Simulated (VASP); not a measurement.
# Al2O3 (R-3c) in VASP: vibrations by perturbation theory with PBEsol

Aim: the vibrations by perturbation theory of Al2O3 with PBEsol.

Program: VASP 6.6.1. These are calculated values, not measurements. Logs are shortened: lines on timing, memory, paths and dates and some standing lists are left out, and cuts for length are marked.

## 1. The cell of the first run

Symmetry: R-3c, No. 167, trigonal system. The conventional cell has a = 4.774 Å, b = 4.774 Å, c = 13.015 Å, α = 90.00°, β = 90.00°, γ = 120.00°. Within 2.5 Å of Al (site symmetry 3) lie 6 O at 1.86 to 1.97 Å. O (site symmetry 2) has 4 Al at 1.86 to 1.97 Å and 12 O at 2.53 to 2.88 Å within 2.9 Å.

## 2. Vibrations by perturbation theory, PBEsol

The input, INCAR:

```
ALGO = Normal
EDIFF = 1E-8
ENCUT = 520
GGA = PS
IBRION = 8
ISIF = 2
ISMEAR = 0
KPAR = 4
LASPH = True
LCHARG = True
LEPSILON = True
LREAL = False
LWAVE = False
NELM = 100
NSW = 1
PREC = Accurate
SIGMA = 0.01
```

The input, KPOINTS:

```
k-points
0
Gamma
  6 6 6
```

The input, POSCAR:

```
Al2O3
1.0
    2.3868967408      1.3780754758      4.3382033453
   -2.3868967408      1.3780754758      4.3382033453
    0.0000000000     -2.7561509517      4.3382033453
Al O
4 6
Direct
    0.3520791481      0.3520791481      0.3520791481
    0.1479208519      0.1479208519      0.1479208519
    0.6479208519      0.6479208519      0.6479208519
    0.8520791481      0.8520791481      0.8520791481
    0.5558606231      0.9441393769      0.2500000000
    0.2500000000      0.5558606231      0.9441393769
    0.9441393769      0.2500000000      0.5558606231
    0.4441393769      0.0558606231      0.7500000000
    0.7500000000      0.4441393769      0.0558606231
    0.0558606231      0.7500000000      0.4441393769
```

Potentials or basis: VASP PAW PBE potentials, release 64 (Al, O).

Launch:

```
$ cat potpaw_PBE.64/Al/POTCAR potpaw_PBE.64/O/POTCAR > POTCAR
$ mpirun -np 4 vasp_std > vasp.out
```

OUTCAR:

```text
EDIFF = 1E-8
   ENCUT = 520
   GGA = PS
   IBRION = 8
   ISIF = 2
   ISMEAR = 0
   LASPH = True
   LEPSILON = True
   LREAL = False
   NELM = 100
   NSW = 1
   PREC = Accurate

 ion  position               nearest neighbor table
   1  0.352  0.352  0.352-   9 1.86  10 1.86   8 1.86   7 1.97   5 1.97   6 1.97   2 2.66   3 2.80
                             3 2.80   3 2.80   2 3.23   2 3.23   2 3.23
   2  0.148  0.148  0.148-  10 1.86   9 1.86   8 1.86   6 1.97   5 1.97   7 1.97   1 2.66   4 2.80
                             4 2.80   4 2.80   1 3.23   1 3.23   1 3.23
   3  0.648  0.648  0.648-   6 1.86   7 1.86   5 1.86  10 1.97   8 1.97   9 1.97   4 2.66   1 2.80
                             1 2.80   1 2.80   4 3.23   4 3.23   4 3.23
   4  0.852  0.852  0.852-   7 1.86   6 1.86   5 1.86   9 1.97   8 1.97  10 1.97   3 2.66   2 2.80
                             2 2.80   2 2.80   3 3.23   3 3.23   3 3.23
   5  0.556  0.944  0.250-   3 1.86   4 1.86   1 1.97   2 1.97
   6  0.250  0.556  0.944-   3 1.86   4 1.86   2 1.97   1 1.97
   7  0.944  0.250  0.556-   4 1.86   3 1.86   1 1.97   2 1.97
   8  0.444  0.056  0.750-   1 1.86   2 1.86   3 1.97   4 1.97
   9  0.750  0.444  0.056-   1 1.86   2 1.86   4 1.97   3 1.97
  10  0.056  0.750  0.444-   2 1.86   1 1.86   3 1.97   4 1.97

  LATTYP: Found a trigonal (rhomboedric) cell.
 ALAT       =     5.1396864042
 COS(alpha) =     0.5686557475

  Lattice vectors:

 A1 = (   2.3868967408,   1.3780754758,   4.3382033453)
[... 1180 lines left out ...]
  3Y     0.000408    4.997024    0.000000   -2.206102    2.293316   -0.000000   -0.000099  -19.452655    0.000000    1.254757   -0.420047   -0.000000   -1.415377    3.366906   -1.920693    1.420236    4.159708    1.986220    0.689016    1.307594   -0.065527    0.366124    1.371739   -0.095216    0.051480    0.945371   -0.001871   -0.160444    1.431045    0.097087
  3Z     0.000000    0.000000   -4.524581    0.000000   -0.000000    4.853109    0.000000    0.000000  -18.139487    0.000000   -0.000000    8.547722    1.269137   -1.638915    2.053392    0.784773    1.918562    2.053392   -2.053910   -0.279647    2.053392   -0.046532   -0.088916    1.034353    0.100269    0.004160    1.034353   -0.053738    0.084756    1.034353
  4X     2.293316   -2.206102   -0.000000    4.997024    0.000408    0.000000   -0.420047    1.254757   -0.000000  -19.452655   -0.000099    0.000000    2.522566    1.877960   -1.184577    4.581878   -0.226433    2.255657    1.729764   -0.957652   -1.071080    1.127030   -0.194684    0.057134    1.067725    0.331884    0.053893    1.553399    0.119960   -0.111027
  4Y     2.206102    2.293316   -0.000000   -0.000408    4.997024    0.000000   -1.254757   -0.420047   -0.000000    0.000099  -19.452655    0.000000    1.415377    3.366906   -1.920693   -0.689016    1.307594   -0.065527   -1.420236    4.159708    1.986220   -0.366124    1.371739   -0.095216    0.160444    1.431045    0.097087   -0.051480    0.945371   -0.001871
  4Z    -0.000000   -0.000000    4.853109   -0.000000    0.000000   -4.524581    0.000000   -0.000000    8.547722    0.000000    0.000000  -18.139487   -1.269137   -1.638915    2.053392    2.053910   -0.279647    2.053392   -0.784773    1.918562    2.053392    0.046532   -0.088916    1.034353    0.053738    0.084756    1.034353   -0.100269    0.004160    1.034353
  5X     1.129499    0.369049   -0.053263    1.129499   -0.369049    0.053263    2.524156   -1.414110    1.263658    2.524156    1.414110   -1.263658  -17.588654    0.000000    0.000000    4.466536   -1.314298    0.298878    4.466536    1.314298   -0.298878   -0.296174    0.000000    0.000000    0.822223   -0.274974   -1.761290    0.822223    0.274974    1.761290
  5Y     0.196817    1.372307   -0.088009   -0.196817    1.372307   -0.088009   -1.875536    3.365952   -1.637823    1.875536    3.365952   -1.637823   -0.000000  -18.178170    5.677816   -1.494213    2.841053   -0.140825    1.494213    2.841053   -0.140825    0.000000    2.039015   -3.534463   -0.300182    0.490266    0.794981    0.300182    0.490266    0.794981
  5Z    -0.058395   -0.092687    1.034732    0.058395   -0.092687    1.034732    1.185877   -1.919698    2.056625   -1.185877   -1.919698    2.056625   -0.000000    5.675793  -15.256403    0.273008   -0.187443   -0.490554   -0.273008   -0.187443   -0.490554    0.000000   -3.533448    4.414684   -1.570583    1.128655    2.820057    1.570583    1.128655    2.820057
  6X     1.556632    0.049788    0.102850    1.066577    0.160489    0.049586    1.731044    1.417633    0.786567    4.579961   -0.688616    2.050225    4.463545   -1.495940    0.271397  -18.030791   -0.255268   -4.917133    2.031303    0.088231   -0.027481    0.822305   -0.300135   -1.569119    1.455218    1.011167    3.060935    0.324205    0.012652    0.192172
  6Y    -0.122444    0.945173   -0.002123    0.332722    1.435228    0.090132    0.956207    4.159064    1.913271   -0.227190    1.310146   -0.275448   -1.316025    2.844045   -0.188423   -0.255268  -17.736033   -2.838908   -0.091685    5.276287    0.329249   -0.274926    0.490184    1.127832    1.011167    0.287623    1.767232   -0.012557    0.988283   -1.922813
  6Z     0.109467   -0.004228    1.034732    0.051072    0.096915    1.034732    1.069568    1.986849    2.056625    2.255446   -0.067151    2.056625    0.298834   -0.142711   -0.490554   -4.915381   -2.837896  -15.256403    0.025826    0.330153   -0.490554   -1.762735    0.795837    2.820057    3.060055    1.766724    4.414684   -0.192152   -1.924492    2.820057
  7X     1.066577   -0.160489   -0.049586    1.556632   -0.049788   -0.102850    4.579961    0.688616   -2.050225    1.731044   -1.417633   -0.786567    4.463545    1.495940   -0.271397    2.031303   -0.088231    0.027481  -18.030791    0.255268    4.917133    0.822305    0.300135    1.569119    0.324205   -0.012652   -0.192172    1.455218   -1.011167   -3.060935
  7Y    -0.332722    1.435228    0.090132    0.122444    0.945173   -0.002123    0.227190    1.310146   -0.275448   -0.956207    4.159064    1.913271    1.316025    2.844045   -0.188423    0.091685    5.276287    0.329249    0.255268  -17.736033   -2.838908    0.274926    0.490184    1.127832    0.012557    0.988283   -1.922813   -1.011167    0.287623    1.767232
  7Z    -0.051072    0.096915    1.034732   -0.109467   -0.004228    1.034732   -2.255446   -0.067151    2.056625   -1.069568    1.986849    2.056625   -0.298834   -0.142711   -0.490554   -0.025826    0.330153   -0.490554    4.915381   -2.837896  -15.256403    1.762735    0.795837    2.820057    0.192152   -1.924492    2.820057   -3.060055    1.766724    4.414684
  8X     2.524156   -1.414110    1.263658    2.524156    1.414110   -1.263658    1.129499    0.369049   -0.053263    1.129499   -0.369049    0.053263   -0.296174    0.000000    0.000000    0.822223   -0.274974   -1.761290    0.822223    0.274974    1.761290  -17.588654    0.000000    0.000000    4.466536   -1.314298    0.298878    4.466536    1.314298   -0.298878
  8Y    -1.875536    3.365952   -1.637823    1.875536    3.365952   -1.637823    0.196817    1.372307   -0.088009   -0.196817    1.372307   -0.088009    0.000000    2.039015   -3.534463   -0.300182    0.490266    0.794981    0.300182    0.490266    0.794981   -0.000000  -18.178170    5.677816   -1.494213    2.841053   -0.140825    1.494213    2.841053   -0.140825
  8Z     1.185877   -1.919698    2.056625   -1.185877   -1.919698    2.056625   -0.058395   -0.092687    1.034732    0.058395   -0.092687    1.034732    0.000000   -3.533448    4.414684   -1.570583    1.128655    2.820057    1.570583    1.128655    2.820057   -0.000000    5.675793  -15.256403    0.273008   -0.187443   -0.490554   -0.273008   -0.187443   -0.490554
  9X     1.731044    1.417633    0.786567    4.579961   -0.688616    2.050225    1.556632    0.049788    0.102850    1.066577    0.160489    0.049586    0.822305   -0.300135   -1.569119    1.455218    1.011167    3.060935    0.324205    0.012652    0.192172    4.463545   -1.495940    0.271397  -18.030791   -0.255268   -4.917133    2.031303    0.088231   -0.027481
  9Y     0.956207    4.159064    1.913271   -0.227190    1.310146   -0.275448   -0.122444    0.945173   -0.002123    0.332722    1.435228    0.090132   -0.274926    0.490184    1.127832    1.011167    0.287623    1.767232   -0.012557    0.988283   -1.922813   -1.316025    2.844045   -0.188423   -0.255268  -17.736033   -2.838908   -0.091685    5.276287    0.329249
  9Z     1.069568    1.986849    2.056625    2.255446   -0.067151    2.056625    0.109467   -0.004228    1.034732    0.051072    0.096915    1.034732   -1.762735    0.795837    2.820057    3.060055    1.766724    4.414684   -0.192152   -1.924492    2.820057    0.298834   -0.142711   -0.490554   -4.915381   -2.837896  -15.256403    0.025826    0.330153   -0.490554
 10X     4.579961    0.688616   -2.050225    1.731044   -1.417633   -0.786567    1.066577   -0.160489   -0.049586    1.556632   -0.049788   -0.102850    0.822305    0.300135    1.569119    0.324205   -0.012652   -0.192172    1.455218   -1.011167   -3.060935    4.463545    1.495940   -0.271397    2.031303   -0.088231    0.027481  -18.030791    0.255268    4.917133
 10Y     0.227190    1.310146   -0.275448   -0.956207    4.159064    1.913271   -0.332722    1.435228    0.090132    0.122444    0.945173   -0.002123    0.274926    0.490184    1.127832    0.012557    0.988283   -1.922813   -1.011167    0.287623    1.767232    1.316025    2.844045   -0.188423    0.091685    5.276287    0.329249    0.255268  -17.736033   -2.838908
 10Z    -2.255446   -0.067151    2.056625   -1.069568    1.986849    2.056625   -0.051072    0.096915    1.034732   -0.109467   -0.004228    1.034732    1.762735    0.795837    2.820057    0.192152   -1.924492    2.820057   -3.060055    1.766724    4.414684   -0.298834   -0.142711   -0.490554   -0.025826    0.330153   -0.490554    4.915381   -2.837896  -15.256403

 Eigenvectors and eigenvalues of the dynamical matrix
   1 f  =   22.022402 THz   138.370830 2PiTHz  734.588246 cm-1    91.077294 meV
   2 f  =   22.022402 THz   138.370830 2PiTHz  734.588246 cm-1    91.077294 meV
   3 f  =   22.001811 THz   138.241458 2PiTHz  733.901430 cm-1    90.992140 meV
   4 f  =   20.264628 THz   127.326414 2PiTHz  675.955234 cm-1    83.807730 meV
   5 f  =   18.830288 THz   118.314187 2PiTHz  628.110789 cm-1    77.875778 meV
   6 f  =   18.531668 THz   116.437901 2PiTHz  618.149893 cm-1    76.640784 meV
[... 19 lines left out ...]
  26 f  =   10.946443 THz    68.778532 2PiTHz  365.134047 cm-1    45.270832 meV
  27 f  =    9.002066 THz    56.561648 2PiTHz  300.276593 cm-1    37.229536 meV
  28 f/i=    0.004891 THz     0.030729 2PiTHz    0.163135 cm-1     0.020226 meV
  29 f/i=    0.004891 THz     0.030729 2PiTHz    0.163135 cm-1     0.020226 meV
  30 f/i=    0.005524 THz     0.034708 2PiTHz    0.184260 cm-1     0.022845 meV

 MACROSCOPIC STATIC DIELECTRIC TENSOR IONIC CONTRIBUTION
 ------------------------------------------------------
           6.229276     0.000000     0.000000
           0.000000     6.229276    -0.000000
           0.000000    -0.000000     8.309244
 ------------------------------------------------------

 ELASTIC MODULI CONTR FROM IONIC RELAXATION (kBar)
 Direction    XX          YY          ZZ          XY          YZ          ZX
 --------------------------------------------------------------------------------
 XX        -371.4761    163.4471    139.4289      0.0000    115.7813     -0.0000
 YY         163.4471   -371.4761    139.4289     -0.0000   -115.7813      0.0000
 ZZ         139.4289    139.4289   -211.4223      0.0000      0.0000     -0.0000
 XY           0.0000     -0.0000     -0.0000   -267.4729      0.0000    114.8181
 YZ         115.7813   -115.7813      0.0000      0.0000   -141.9851     -0.0000
 ZX          -0.0000      0.0000     -0.0000    114.8181     -0.0000   -140.6522
 --------------------------------------------------------------------------------

 PIEZOELECTRIC TENSOR IONIC CONTR  for field in x, y, z        (C/m^2)
          XX          YY          ZZ          XY          YZ          ZX
  --------------------------------------------------------------------------------
  x    -0.00000     0.00000    -0.00000    -0.00000     0.00000    -0.00000
  y     0.00000    -0.00000     0.00000    -0.00000    -0.00000    -0.00000
  z    -0.00000     0.00000    -0.00000    -0.00000     0.00000     0.00000
```

Run time: 36 min. Hardware: 4 MPI ranks of AMD EPYC 7R43 (Zen 3), shared host; peak memory 0.72 GiB.

What came out:

| Item | Value |
| --- | --- |
| Electronic dielectric tensor (diagonal) | 3.28, 3.28, 3.24 |
| Born charges (mean of the diagonal) | Al +2.95; O -1.97 e |
| Highest phonon frequency at Γ, LO-TO splitting left out | 735 cm⁻¹ |

Phonon frequencies in cm⁻¹ (negative: imaginary):
```csv
q point,frequencies
"(0.000, 0.000, 0.000)",0 0 0 300 365 365 378 378 385 408 423 423 428 428 436 436 516 561 561 564 564 573 589 618 618 628 676 734 735 735
```

Electronic dielectric tensor:
```
3.28 0.00 0.00
0.00 3.28 0.00
0.00 0.00 3.24
```

Born effective charge tensors (e):
atom 1, Al
```
 2.96 -0.03  0.00
 0.03  2.96  0.00
 0.00  0.00  2.93
```
atom 2, Al
```
 2.96  0.03  0.00
-0.03  2.96  0.00
 0.00  0.00  2.93
```
atom 3, Al
```
 2.96 -0.03  0.00
 0.03  2.96  0.00
 0.00  0.00  2.93
```
atom 4, Al
```
 2.96  0.03  0.00
-0.03  2.96  0.00
 0.00  0.00  2.93
```
atom 5, O
```
-2.07  0.00  0.00
 0.00 -1.87  0.26
 0.00  0.35 -1.95
```
atom 6, O
```
-1.92  0.09 -0.22
 0.09 -2.02 -0.13
-0.30 -0.18 -1.95
```
atom 7, O
```
-1.92 -0.09  0.22
-0.09 -2.02 -0.13
 0.30 -0.18 -1.95
```
atom 8, O
```
-2.07  0.00  0.00
 0.00 -1.87  0.26
 0.00  0.35 -1.95
```
atom 9, O
```
-1.92  0.09 -0.22
 0.09 -2.02 -0.13
-0.30 -0.18 -1.95
```
atom 10, O
```
-1.92 -0.09  0.22
-0.09 -2.02 -0.13
 0.30 -0.18 -1.95
```
